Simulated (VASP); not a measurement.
# As2PtSe2 (an interface model) in VASP: single point with PBE

Aim: the single point of As2PtSe2 (an interface model) with PBE.

Program: VASP 6.6.1. These are calculated values, not measurements. Logs are shortened: lines on timing, memory, paths and dates and some standing lists are left out, and cuts for length are marked.

## Step 1: The cell of the first run

The cell holds layers of an interface, 5 atoms: a = 3.677 Å, b = 3.677 Å, c = 22.620 Å, α = 90.00°, β = 90.00°, γ = 120.00°.

## Step 2: Single point, PBE

Contents of INCAR:

```
SYSTEM = As2PtSe2
PREC     = Accurate       ! precision mode
ENCUT    = 400            ! plane-wave cutoff, eV
EDIFF    = 1E-6           ! SCF threshold, eV
ISMEAR   = 0              ! smearing method
SIGMA    = 0.04           ! smearing width, eV
LREAL    = .False.        ! projectors in reciprocal space
LASPH    = .True.         ! aspherical terms in the spheres
NELM     = 120            ! most SCF steps
ALGO     = Normal         ! electronic algorithm
ISIF     = 2              ! what is computed and relaxed
LWAVE    = .False.        ! write WAVECAR
LCHARG   = .False.        ! write CHGCAR
LDIPOL   = .True.       
IDIPOL   = 3            
DIPOL    = 0.5 0.5 0.489
GGA      = PE             ! functional
NBANDS   = 24             ! bands
GGA_COMPAT= .False.      
NELMDL   = -8
```

Contents of KPOINTS:

```
Automatic mesh
0
Gamma
  12 12 1
  0 0 0
```

Contents of POSCAR:

```
As2PtSe2
1.0
    3.6765774282      0.0000000000      0.0000000000
   -1.8382887141      3.1840094518      0.0000000000
    0.0000000000      0.0000000000     22.6200000000
Se Pt As
2 1 2
Direct
    0.3333333333      0.6666666667      0.3243063856
    0.6666666667      0.3333333333      0.4435736105
    0.0000000000      0.0000000000      0.3839696839
    0.0000000000      0.0000000000      0.6154436544
    0.6666666667      0.3333333333      0.6761195745
```

Potentials or basis: VASP PAW PBE potentials, release 64 (Se, Pt, As).

Command:

```sh
> cat potpaw_PBE.64/Se/POTCAR potpaw_PBE.64/Pt/POTCAR potpaw_PBE.64/As/POTCAR > POTCAR
> mpirun -np 1 vasp_std > vasp.out
```

OUTCAR:

```text
SYSTEM = As2PtSe2
   PREC = Accurate
   ENCUT = 400
   EDIFF = 1E-6
   ISMEAR = 0
   LREAL = .False.
   LASPH = .True.
   NELM = 120
   ISIF = 2
   GGA = PE
   NELMDL = -8

 ion  position               nearest neighbor table
   1  0.333  0.667  0.324-   3 2.52   3 2.52   3 2.52
   2  0.667  0.333  0.444-   3 2.51   3 2.51   3 2.51
   3  0.000  0.000  0.384-   2 2.51   2 2.51   2 2.51   1 2.52   1 2.52   1 2.52
   4  0.000  0.000  0.615-   5 2.53   5 2.53   5 2.53
   5  0.667  0.333  0.676-   4 2.53   4 2.53   4 2.53

  LATTYP: Found a hexagonal cell.
 ALAT       =     3.6765774282
 C/A-ratio  =     6.1524612066

  Lattice vectors:

 A1 = (   3.6765774282,   0.0000000000,   0.0000000000)
 A2 = (  -1.8382887141,   3.1840094518,   0.0000000000)
 A3 = (   0.0000000000,   0.0000000000,  22.6200000000)

Analysis of symmetry for initial positions (statically):
=====================================================================
 Subroutine PRICEL returns:
 Original cell was already a primitive cell.

 Routine SETGRP: Setting up the symmetry group for a
 hexagonal supercell.

 Subroutine GETGRP returns: Found  6 space group operations
 (whereof  6 operations were pure point group operations)
 out of a pool of 24 trial point group operations.

The static configuration has the point symmetry C_3v.

Analysis of symmetry for dynamics (positions and initial velocities):
=====================================================================
 Subroutine PRICEL returns:
 Original cell was already a primitive cell.

 Routine SETGRP: Setting up the symmetry group for a
 hexagonal supercell.

 Subroutine GETGRP returns: Found  6 space group operations
 (whereof  6 operations were pure point group operations)
 out of a pool of 24 trial point group operations.

The dynamic configuration has the point symmetry C_3v.

 Subroutine INISYM returns: Found  6 space group operations
 (whereof  6 operations are pure point group operations),
 and found     1 'primitive' translations

----------------------------------------------------------------------------------------

                                     Primitive cell

  volume of cell :     264.7955

[... 92 lines left out ...]
   IBRION =     -1    ionic relax: 0-MD 1-quasi-New 2-CG
   NFREE  =      0    steps in history (QN), initial steepest desc. (CG)
   ISIF   =      2    stress and relaxation
   ISYM   =      2    0-nonsym 1-usesym 2-fastsym
   POTIM  = 0.5000    time-step for ionic-motion
   TEBEG  =    0.0;   TEEND  =   0.0 temperature during run
   PSTRESS=    0.0 pullay stress
   NELECT =      32.0000    total number of electrons
   NUPDOWN=      -1.0000    fix difference up-down
   EMIN   =  10.00;   EMAX   =-10.00  energy-range for DOS
   EFERMI =   0.00;   METHOD = LEGACY
   ISMEAR =     0;   SIGMA  =   0.04  broadening in eV -4-tet -1-fermi 0-gaus
   EFERMI_NEDOS =   21; number of points for ismear=-14 and -15
   IALGO  =     38    algorithm
   IMIX   =      4    mixing-type and parameters
     AMIX     =   0.40;   BMIX     =  1.00
     AMIX_MAG =   1.60;   BMIX_MAG =  1.00
  volume/ion in A,a.u.               =      52.96       357.39
  Fermi-wavevector in a.u.,A,eV,Ry     =   0.809384  1.529514  8.913210  0.655102
  Thomas-Fermi vector in A             =   1.918365
   LORBIT       =      0    0 simple, 1 ext, 2 COOP (PROOUT), +10 PAW based schemes
   GGA     = PE    functional components
   LHFCALC =     F    Hartree Fock is set to
   AEXX    =    0.0000 exact exchange contribution
   IVDW    =     0    specifies the selected vdW correction
   LEPSILON=     F    determine dielectric tensor
   LRPA    =     F    only Hartree local field effects (RPA)
 non-spin polarized calculation
 Gauss-broadening in eV      SIGMA  =   0.04
  energy-cutoff  :      400.00
  volume of cell :      264.80
 maximum number of plane-waves:      4884
 NGX is ok and might be reduce to    24
   NGX = 11   NGY = 11   NGZ = 73

 dipolmoment           0.000000      0.000000      0.000073 electrons x Angstroem

 number of electron      32.0000000 magnetization

 dipolmoment           0.000000      0.000000     -0.003229 electrons x Angstroem

 Free energy of the ion-electron system (eV)
  ---------------------------------------------------
  ext. energy  EPLUGINS =         0.00000000
  ---------------------------------------------------
  free energy    TOTEN  =       -23.59723729 eV

  energy without entropy =      -23.59723729  energy(sigma->0) =      -23.59723729

 E-fermi :  -1.0732     XC(G=0):  -4.9065

 val. band max:       -1.2536165180   @ k =   0.0833   0.0833   0.0000
 cond. band min:      -0.0996598578   @ k =   0.2500  -0.0000   0.0000
 fundamental gap:      1.1539566602
 Fermi energy:        -1.0732200995

 k-point     1 :       0.0000    0.0000    0.0000
  band No.  band energies     occupation
      1     -15.5227      2.00000
      2     -14.5287      2.00000
      3     -13.8162      2.00000
      4      -8.3412      2.00000
      5      -6.6979      2.00000
      6      -6.5089      2.00000
[... 502 lines left out ...]
     23       6.2162      0.00000
     24       6.5558      0.00000

------------------------ aborting loop because EDIFF is reached ----------------------------------------

 vacuum level on the upper side and lower side of the slab       (xc-potential included)        -0.083        -0.082

  FORCE on cell =-STRESS in cart. coord.  units (eV):
  Direction    XX          YY          ZZ          XY          YZ          ZX
  --------------------------------------------------------------------------------------
  -------------------------------------------------------------------------------------
  Total        0.6221887      0.6221887      0.0731073      0.0000000      0.0000000      0.0000000
  in kB        3.7646276      3.7646276      0.4423448      0.0000000      0.0000000      0.0000000
  external PRESSURE =       2.6572000 kB  Pullay stress =       0.0000000 kB

 VOLUME and BASIS-vectors are now :
 -----------------------------------------------------------------------------
  energy-cutoff  :      400.00
  volume of cell :      264.80
      direct lattice vectors                 reciprocal lattice vectors
     3.676577428  0.000000000  0.000000000     0.271992096  0.157034710  0.000000000
    -1.838288714  3.184009452  0.000000000     0.000000000  0.314069419  0.000000000
     0.000000000  0.000000000 22.620000000     0.000000000  0.000000000  0.044208665

 POSITION                                       TOTAL-FORCE (eV/Angst)
 -----------------------------------------------------------------------------------
     -0.00000      2.12267      7.33581        -0.000000     -0.000000     -0.000527
      1.83829      1.06134     10.03364         0.000000      0.000000      0.000529
      0.00000      0.00000      8.68539         0.000000      0.000000     -0.000314
      0.00000      0.00000     13.92134         0.000000     -0.000000     -0.074008
      1.83829      1.06134     15.29382         0.000000      0.000000      0.074320
 -----------------------------------------------------------------------------------
    total drift:                               -0.000000     -0.000000     -0.000301

  FREE ENERGIE OF THE ION-ELECTRON SYSTEM (eV)
  ---------------------------------------------------
  free  energy   TOTEN  =       -23.5972372864 eV

  energy  without entropy=      -23.5972372864  energy(sigma->0) =      -23.59723729

 vacuum level on the upper side and lower side of the slab         4.110         4.161
```

Wall time 2.7 min (1 thread of Intel Xeon 8481C, shared host); peak memory 0.34 GiB.

What came out:

| Item | Value |
| --- | --- |
| Free energy | -23.5972 eV |
| Largest force | 0.074 eV/Å |
| Band gap on the k mesh | 1.15 eV (least direct gap 1.42 eV) |

Forces on the atoms (eV/Å):
```
Se   0.000  0.000 -0.001
Se   0.000  0.000  0.001
Pt   0.000  0.000  0.000
As   0.000  0.000 -0.074
As   0.000  0.000  0.074
```

Caveat: spin-orbit coupling is left out, which moves the levels of the heavy elements.
